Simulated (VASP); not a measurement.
# Zn5CdS6 (P3m1) in VASP: a series of runs

The runs below take Zn5CdS6 through single point, relaxation of cell and atoms, with PBE.

Everything below comes from runs of VASP 6.6.1. Logs are shortened: lines on timing, memory, paths and dates and some standing lists are left out, and cuts for length are marked.

### Step 1. The cell of the first run

Symmetry: P3m1, No. 156, trigonal system. Conventional cell: a = 3.841 Å, b = 3.841 Å, c = 18.705 Å, α = 90.00°, β = 90.00°, γ = 120.00°. Zn (site symmetry 3m) has 4 S at 2.34 to 2.35 Å within 3.1 Å. Zn (site symmetry 3m) has 4 S at 2.34 to 2.35 Å within 3.1 Å. Within 3.1 Å of Zn (site symmetry 3m) lie 4 S at 2.34 to 2.35 Å. Within 3.1 Å of Zn (site symmetry 3m) lie 4 S at 2.34 to 2.35 Å. Within 3.1 Å of Zn (site symmetry 3m) lie 4 S at 2.34 to 2.35 Å. Within 3.1 Å of Cd (site symmetry 3m) lie 4 S at 2.34 to 2.35 Å. Within 3.1 Å of S (site symmetry 3m) lie 4 Zn at 2.34 to 2.35 Å. S (site symmetry 3m) has 1 Cd at 2.34 Å and 3 Zn at 2.35 Å within 3.1 Å.

### Step 2. Single point, PBE

Input file INCAR:

```
  PREC = Accurate
  ENCUT = 520
  EDIFF = 1E-6
  ISMEAR = 0
  SIGMA = 0.1
  LREAL = F
  LASPH = T
  NELM = 100
  ALGO = Normal
  ISIF = 2
  LWAVE = F
  LCHARG = F
  GGA = PE
  NBANDS = 66
```

Input file KPOINTS:

```
regular mesh
0
Gamma
  6 6 1
```

Input file POSCAR:

```
Zn5CdS6
1.0
    3.8406698400      0.0000000000      0.0000000000
   -1.9203349200      3.3261176500      0.0000000000
    0.0000000000      0.0000000000     18.7045247200
Zn Cd S
5 1 6
Direct
    0.3333333300      0.6666666700      0.0000000000
    0.3333333300      0.6666666700      0.6666666700
    0.6666666700      0.3333333300      0.1666666700
    0.6666666700      0.3333333300      0.5000000000
    0.6666666700      0.3333333300      0.8333333300
    0.3333333300      0.6666666700      0.3333333300
    0.3333333300      0.6666666700      0.1250000000
    0.3333333300      0.6666666700      0.4583333300
    0.3333333300      0.6666666700      0.7916666700
    0.6666666700      0.3333333300      0.2916666700
    0.6666666700      0.3333333300      0.6250000000
    0.6666666700      0.3333333300      0.9583333300
```

Potentials or basis: VASP PAW PBE potentials, release 64 (Zn, Cd, S).

Launch:

```bash
$ cat potpaw_PBE.64/Zn/POTCAR potpaw_PBE.64/Cd/POTCAR potpaw_PBE.64/S/POTCAR > POTCAR
$ mpirun -np 1 vasp_std > vasp.out
```

OUTCAR:

```text
PREC = Accurate
   ENCUT = 520
   EDIFF = 1E-6
   ISMEAR = 0
   LREAL = F
   LASPH = T
   NELM = 100
   ISIF = 2
   GGA = PE

 ion  position               nearest neighbor table
   1  0.333  0.667  0.000-   7 2.34  12 2.35  12 2.35  12 2.35
   2  0.333  0.667  0.667-   9 2.34  11 2.35  11 2.35  11 2.35
   3  0.667  0.333  0.167-  10 2.34   7 2.35   7 2.35   7 2.35
   4  0.667  0.333  0.500-  11 2.34   8 2.35   8 2.35   8 2.35
   5  0.667  0.333  0.833-  12 2.34   9 2.35   9 2.35   9 2.35
   6  0.333  0.667  0.333-   8 2.34  10 2.35  10 2.35  10 2.35
   7  0.333  0.667  0.125-   1 2.34   3 2.35   3 2.35   3 2.35
   8  0.333  0.667  0.458-   6 2.34   4 2.35   4 2.35   4 2.35
   9  0.333  0.667  0.792-   2 2.34   5 2.35   5 2.35   5 2.35
  10  0.667  0.333  0.292-   3 2.34   6 2.35   6 2.35   6 2.35
  11  0.667  0.333  0.625-   4 2.34   2 2.35   2 2.35   2 2.35
  12  0.667  0.333  0.958-   5 2.34   1 2.35   1 2.35   1 2.35

  LATTYP: Found a hexagonal cell.
 ALAT       =     3.8406698400
 C/A-ratio  =     4.8701204475

  Lattice vectors:

 A1 = (   3.8406698400,   0.0000000000,   0.0000000000)
 A2 = (  -1.9203349200,   3.3261176500,   0.0000000000)
 A3 = (   0.0000000000,   0.0000000000,  18.7045247200)

Analysis of symmetry for initial positions (statically):
=====================================================================
 Subroutine PRICEL returns:
 Original cell was already a primitive cell.

 Routine SETGRP: Setting up the symmetry group for a
 hexagonal supercell.

 Subroutine GETGRP returns: Found  6 space group operations
 (whereof  6 operations were pure point group operations)
 out of a pool of 24 trial point group operations.

The static configuration has the point symmetry C_3v.

Analysis of symmetry for dynamics (positions and initial velocities):
=====================================================================
 Subroutine PRICEL returns:
 Original cell was already a primitive cell.

 Routine SETGRP: Setting up the symmetry group for a
 hexagonal supercell.

 Subroutine GETGRP returns: Found  6 space group operations
 (whereof  6 operations were pure point group operations)
 out of a pool of 24 trial point group operations.

The dynamic configuration has the point symmetry C_3v.

 Subroutine INISYM returns: Found  6 space group operations
 (whereof  6 operations are pure point group operations),
 and found     1 'primitive' translations

----------------------------------------------------------------------------------------

                                     Primitive cell

  volume of cell :     238.9413

  direct lattice vectors                    reciprocal lattice vectors
     3.840669840  0.000000000  0.000000000     0.260371248  0.150325410  0.000000000
    -1.920334920  3.326117650  0.000000000     0.000000000  0.300650820  0.000000000
     0.000000000  0.000000000 18.704524720     0.000000000  0.000000000  0.053463000

  length of vectors
     3.840669840  3.840669841 18.704524720     0.300650820  0.300650820  0.053463000

  position of ions in fractional coordinates (direct lattice)
     0.333333330  0.666666670  0.000000000
     0.333333330  0.666666670  0.666666670
     0.666666670  0.333333330  0.166666670
     0.666666670  0.333333330  0.500000000
     0.666666670  0.333333330  0.833333330
     0.333333330  0.666666670  0.333333330
     0.333333330  0.666666670  0.125000000
     0.333333330  0.666666670  0.458333330
     0.333333330  0.666666670  0.791666670
     0.666666670  0.333333330  0.291666670
     0.666666670  0.333333330  0.625000000
     0.666666670  0.333333330  0.958333330

  ion indices of the primitive-cell ions
   primitive index   ion index
                 1           1
                 2           2
                 3           3
                 4           4
                 5           5
                 6           6
                 7           7
                 8           8
                 9           9
                10          10
                11          11
                12          12

----------------------------------------------------------------------------------------

 KPOINTS: regular mesh

Automatic generation of k-mesh.
 Grid dimensions read from file:
 generate k-points for:    6    6    1

 Generating k-lattice:

  Cartesian coordinates                     Fractional coordinates (reciprocal lattice)
     0.043395208  0.025054235  0.000000000     0.166666667 -0.000000000  0.000000000
     0.000000000  0.050108470  0.000000000     0.000000000  0.166666667  0.000000000
     0.000000000  0.000000000  0.053463000     0.000000000  0.000000000  1.000000000

  Length of vectors
     0.050108470  0.050108470  0.053463000

  Shift w.r.t. Gamma in fractional coordinates (k-lattice)
     0.000000000  0.000000000  0.000000000

 Subroutine IBZKPT returns following result:
 ===========================================

 Found      7 irreducible k-points:

 Following reciprocal coordinates:
            Coordinates               Weight
  0.000000  0.000000  0.000000      1.000000
  0.166667  0.000000  0.000000      6.000000
  0.333333  0.000000  0.000000      6.000000
  0.500000  0.000000  0.000000      3.000000
  0.166667  0.166667  0.000000      6.000000
  0.333333  0.166667  0.000000     12.000000
  0.333333  0.333333  0.000000      2.000000
   k-points           NKPTS =      7   k-points in BZ     NKDIM =      7   number of bands    NBANDS=     66
   number of dos      NEDOS =    301   number of ions     NIONS =     12
   total plane-waves  NPLWV = 126000
   dimension x,y,z NGX =    30 NGY =   30 NGZ =  140
   dimension x,y,z NGXF=    60 NGYF=   60 NGZF=  280
   ions per type =               5   1   6
   NGX,Y,Z   is equivalent  to a cutoff of  12.99, 12.99, 12.44 a.u.
   NGXF,Y,Z  is equivalent  to a cutoff of  25.97, 25.97, 24.89 a.u.
 SYSTEM =  unknown system
   PREC   = accura    normal or accurate (medium, high low for compatibility)
   ISTART =      0    job   : 0-new  1-cont  2-samecut
   ICHARG =      2    charge: 1-file 2-atom 10-const
   ISPIN  =      1    spin polarized calculation?
   LNONCOLLINEAR =      F non collinear calculations
   LSORBIT =      F    spin-orbit coupling
   LASPH  =      T    aspherical Exc in radial PAW
   ENCUT  =  520.0 eV  38.22 Ry    6.18 a.u.   7.14  7.14 34.78*2*pi/ulx,y,z
   NELM   =    100;   NELMIN=  2; NELMDL= -5     # of ELM steps
   EDIFF  = 0.1E-05   stopping-criterion for ELM
   LREAL  =      F    real-space projection
   EDIFFG = 0.1E-04   stopping-criterion for IOM
   NSW    =      0    number of steps for IOM
   IBRION =     -1    ionic relax: 0-MD 1-quasi-New 2-CG
   NFREE  =      0    steps in history (QN), initial steepest desc. (CG)
   ISIF   =      2    stress and relaxation
   ISYM   =      2    0-nonsym 1-usesym 2-fastsym
   POTIM  = 0.5000    time-step for ionic-motion
   TEBEG  =    0.0;   TEEND  =   0.0 temperature during run
   PSTRESS=    0.0 pullay stress
   NELECT =     108.0000    total number of electrons
   NUPDOWN=      -1.0000    fix difference up-down
   EMIN   =  10.00;   EMAX   =-10.00  energy-range for DOS
   EFERMI =   0.00;   METHOD = LEGACY
   ISMEAR =     0;   SIGMA  =   0.10  broadening in eV -4-tet -1-fermi 0-gaus
   EFERMI_NEDOS =   21; number of points for ismear=-14 and -15
   IALGO  =     38    algorithm
   IMIX   =      4    mixing-type and parameters
     AMIX     =   0.40;   BMIX     =  1.00
     AMIX_MAG =   1.60;   BMIX_MAG =  1.00
  volume/ion in A,a.u.               =      19.91       134.37
  Fermi-wavevector in a.u.,A,eV,Ry     =   1.256374  2.374203 21.476470  1.578476
  Thomas-Fermi vector in A             =   2.390085
   LORBIT       =      0    0 simple, 1 ext, 2 COOP (PROOUT), +10 PAW based schemes
   GGA     = PE    functional components
   LHFCALC =     F    Hartree Fock is set to
   AEXX    =    0.0000 exact exchange contribution
   IVDW    =     0    specifies the selected vdW correction
   LEPSILON=     F    determine dielectric tensor
   LRPA    =     F    only Hartree local field effects (RPA)
 non-spin polarized calculation
 Gauss-broadening in eV      SIGMA  =   0.10
  energy-cutoff  :      520.00
  volume of cell :      238.94
 maximum number of plane-waves:      6459
 NGX is ok and might be reduce to    30

 number of electron     108.0000070 magnetization

 Free energy of the ion-electron system (eV)
  ---------------------------------------------------
  ext. energy  EPLUGINS =         0.00000000
  ---------------------------------------------------
  free energy    TOTEN  =       -39.53491240 eV

  energy without entropy =      -39.53491240  energy(sigma->0) =      -39.53491240

 E-fermi :   2.8834     XC(G=0):  -9.6857

 val. band max:        2.3951367112   @ k =   0.0000   0.0000   0.0000
 cond. band min:       4.3505809481   @ k =   0.0000   0.0000   0.0000
 fundamental gap:      1.9554442369
 Fermi energy:         2.8834462482

 k-point     1 :       0.0000    0.0000    0.0000
  band No.  band energies     occupation
      1     -11.0264      2.00000
      2     -10.7812      2.00000
      3     -10.7517      2.00000
      4     -10.4121      2.00000
      5     -10.2539      2.00000
      6     -10.0245      2.00000
[... 58 lines left out ...]
     65       8.6438      0.00000
     66       8.6463      0.00000

 k-point     2 :       0.1667    0.0000    0.0000
  band No.  band energies     occupation
      1     -10.8698      2.00000
      2     -10.6294      2.00000
      3     -10.5917      2.00000
      4     -10.2965      2.00000
      5     -10.1324      2.00000
      6      -9.9285      2.00000
[... 58 lines left out ...]
     65       8.4636      0.00000
     66       8.9817      0.00000

 k-point     3 :       0.3333    0.0000    0.0000
  band No.  band energies     occupation
      1     -10.5398      2.00000
      2     -10.2931      2.00000
      3     -10.2137      2.00000
      4     -10.0353      2.00000
      5      -9.8833      2.00000
      6      -9.7499      2.00000
[... 58 lines left out ...]
     65       8.4560      0.00000
     66       9.0286      0.00000

 k-point     4 :       0.5000    0.0000    0.0000
  band No.  band energies     occupation
      1     -10.3755      2.00000
      2     -10.1010      2.00000
      3      -9.9578      2.00000
      4      -9.8667      2.00000
      5      -9.7693      2.00000
      6      -9.6999      2.00000
[... 58 lines left out ...]
     65       8.0969      0.00000
     66       9.1643      0.00000

 k-point     5 :       0.1667    0.1667    0.0000
  band No.  band energies     occupation
      1     -10.6241      2.00000
      2     -10.3835      2.00000
      3     -10.3197      2.00000
      4     -10.1071      2.00000
      5      -9.9458      2.00000
      6      -9.7904      2.00000
[... 58 lines left out ...]
     65       8.1095      0.00000
     66       8.3491      0.00000

 k-point     6 :       0.3333    0.1667    0.0000
  band No.  band energies     occupation
      1     -10.3784      2.00000
      2     -10.1076      2.00000
      3      -9.9685      2.00000
      4      -9.8720      2.00000
      5      -9.7689      2.00000
      6      -9.6947      2.00000
[... 58 lines left out ...]
     65       8.5626      0.00000
     66       9.0311      0.00000

 k-point     7 :       0.3333    0.3333    0.0000
  band No.  band energies     occupation
      1     -10.3032      2.00000
      2     -10.0137      2.00000
      3      -9.7562      2.00000
      4      -9.7548      2.00000
      5      -9.7474      2.00000
      6      -9.7464      2.00000
[... 58 lines left out ...]
     65       9.4648      0.00000
     66       9.5494      0.00000

------------------------ aborting loop because EDIFF is reached ----------------------------------------

  FORCE on cell =-STRESS in cart. coord.  units (eV):
  Direction    XX          YY          ZZ          XY          YZ          ZX
  --------------------------------------------------------------------------------------
  -------------------------------------------------------------------------------------
  Total        7.5195954      7.5195954      9.5215592      0.0000000      0.0000000      0.0000000
  in kB       50.4212721     50.4212722     63.8450739      0.0000000      0.0000000      0.0000000
  external PRESSURE =      54.8958727 kB  Pullay stress =       0.0000000 kB

 VOLUME and BASIS-vectors are now :
 -----------------------------------------------------------------------------
  energy-cutoff  :      520.00
  volume of cell :      238.94
      direct lattice vectors                 reciprocal lattice vectors
     3.840669840  0.000000000  0.000000000     0.260371248  0.150325410  0.000000000
    -1.920334920  3.326117650  0.000000000     0.000000000  0.300650820  0.000000000
     0.000000000  0.000000000 18.704524720     0.000000000  0.000000000  0.053463000

 POSITION                                       TOTAL-FORCE (eV/Angst)
 -----------------------------------------------------------------------------------
     -0.00000      2.21741      0.00000        -0.000000      0.000000     -0.046563
     -0.00000      2.21741     12.46968         0.000000     -0.000000     -0.043878
      1.92033      1.10871      3.11742         0.000000     -0.000000     -0.045012
      1.92033      1.10871      9.35226         0.000000     -0.000000      0.086456
      1.92033      1.10871     15.58710        -0.000000      0.000000     -0.047276
     -0.00000      2.21741      6.23484         0.000000     -0.000000     -0.219828
     -0.00000      2.21741      2.33807         0.000000     -0.000000      0.036794
     -0.00000      2.21741      8.57291         0.000000     -0.000000      1.980515
     -0.00000      2.21741     14.80775        -0.000000     -0.000000      0.045198
      1.92033      1.10871      5.45549        -0.000000      0.000000     -1.843764
      1.92033      1.10871     11.69033        -0.000000      0.000000      0.052360
      1.92033      1.10871     17.92517        -0.000000      0.000000      0.044997
 -----------------------------------------------------------------------------------
    total drift:                                0.000002     -0.000002      0.001017

  FREE ENERGIE OF THE ION-ELECTRON SYSTEM (eV)
  ---------------------------------------------------
  free  energy   TOTEN  =       -39.5349124002 eV

  energy  without entropy=      -39.5349124002  energy(sigma->0) =      -39.53491240
```

Run time: 2.6 min. Hardware: 1 thread of Intel Xeon Platinum 8375C at 2.90GHz (Ice Lake), shared host; peak memory 0.38 GiB.

Results:

- Free energy: -39.5349 eV
- Pressure: 5.5 GPa
- Largest force: 1.981 eV/Å
- Band gap on the k mesh: 1.96 eV

Forces in eV/Å, atoms in the order of the input:
```
Zn   0.000  0.000 -0.047
Zn   0.000  0.000 -0.044
Zn   0.000  0.000 -0.045
Zn   0.000  0.000  0.086
Zn   0.000  0.000 -0.047
Cd   0.000  0.000 -0.220
S    0.000  0.000  0.037
S    0.000  0.000  1.981
S    0.000  0.000  0.045
S    0.000  0.000 -1.844
S    0.000  0.000  0.052
S    0.000  0.000  0.045
```

Stress tensor (GPa, compression positive):
```
5.04 0.00 0.00
0.00 5.04 0.00
0.00 0.00 6.38
```

Caveat: the cell stands under pressure; forces of over 1 eV/Å act on the atoms, so gaps and moduli don't describe the material at rest.

[end of part 1 of 3]
